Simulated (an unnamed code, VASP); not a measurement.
SnO3 in VASP and in the unnamed code

```
Sn O
1.0
     4.22504    0.00000    0.00000
     0.00000    4.22504    0.00000
     0.00000    0.00000    4.22504
Sn O
2 6
Direct
  0.50000 0.50000 0.50000
  0.00000 0.00000 0.00000
  0.50000 0.25000 0.00000
  0.50000 0.75000 0.00000
  0.25000 0.00000 0.50000
  0.75000 0.00000 0.50000
  0.00000 0.50000 0.25000
  0.00000 0.50000 0.75000
```

Change from the starting cell: species swapped into the Mo3Ir type (Pm-3n, No. 223).

Alike in both runs: task relaxation of cell and atoms; functional PBE; k mesh 10 × 10 × 10; occupations gaussian, width 0.1 eV; no spin polarisation.

```csv
,VASP,unnamed code
version,VASP 6.6.1,unnamed code
potentials or method,"VASP PAW PBE potentials, release 64 (Sn_d, O)","scalar-relativistic, plane waves, PAW"
plane-wave cutoff (eV),600,420
valence electrons in the cell,64,64
```

```csv
,VASP,unnamed code,unnamed code less VASP
"gap on the k mesh at the Fermi level, each at its own relaxed structure (eV)",none,none,-
relaxed volume (Å³/atom),9.39,9.39,+0.001
relaxed length of the cell vector where the two differ most in proportion (Å),4.219,4.219,+0.0002
```

A gap of «none» marks a metal or a gap that the smearing closes.

How long it took:

|  | VASP | unnamed code |
| --- | --- | --- |
| wall time | not given | 50 s |
| run on | 1 core | 1 thread |
| processor | AMD EPYC 7R13 (Zen 3) | Intel Xeon Platinum 8375C (Ice Lake) |
| launch command | `mpirun -np 1 vasp_std > vasp.out` | `dft run input.yaml --threads 1 --pin off --max-ram 2560MiB --backend cpu --events-out ev --progress --plain --runs-dir out` |

Each run was timed once on a host shared with other jobs, which can slow it. The unnamed code's time covers its whole relaxation, of 5 steps. The unnamed code was a development build. These times show the scale of the cost.
